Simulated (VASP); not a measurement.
AcSiOs:

```
CELL_PARAMETERS angstrom
4.11329 0.00000 0.00000
-2.05664 3.56221 0.00000
0.00000 0.00000 4.65357
ATOMIC_POSITIONS crystal
Ac 0.00000 0.00000 0.00000
Os 0.66667 0.33333 0.50000
Si 0.33333 0.66667 0.50000
```

```yaml
Program: VASP 6.6.1
Task: relaxation of shape and atoms at fixed volume
Functional: PBEsol
Potentials_or_basis: VASP PAW PBE potentials, release 64 (Ac, Os, Si)
Cutoff: 600 eV
k_mesh: 6 × 6 × 4
Occupations: gaussian, width 0.05 eV
Spin: no spin polarisation
```

At the start: pressure 0.6 GPa; volume 22.73 Å³/atom.

Problem. How do energy, volume and symmetry change on relaxing?

Solution. Over 3 steps the energy falls by 2.7 meV/atom; space group P-6m2 (No. 187, to 0.1 Å) before and after.

Step by step:
```csv
step,energy change (eV),largest force (eV/Å),pressure (GPa),volume (Å³)
1,0.0000,0.0000,0.57,68.19
2,-0.0071,0.0000,0.14,68.19
3,-0.0081,0.0000,-0.10,68.19
```

Final structure:
```
Ac Os Si
1.0
     4.14744    0.00000    0.00000
    -2.07372    3.59179    0.00000
     0.00000    0.00000    4.57725
Ac Os Si
1 1 1
Cartesian
  0.0000 0.0000 0.0000
  2.0737 1.1973 2.2886
  0.0000 2.3945 2.2886
```

Caveat: the PAW data sets were made with another functional, which shifts forces and pressure a little.

Cost: the PBEsol cell relaxation behind this (3 atoms in its input) took 79 s on one MPI rank of AMD EPYC 7R13 (Zen 3). Command: `mpirun -np 1 vasp_std > vasp.out`. The host was shared, so the time is rough.
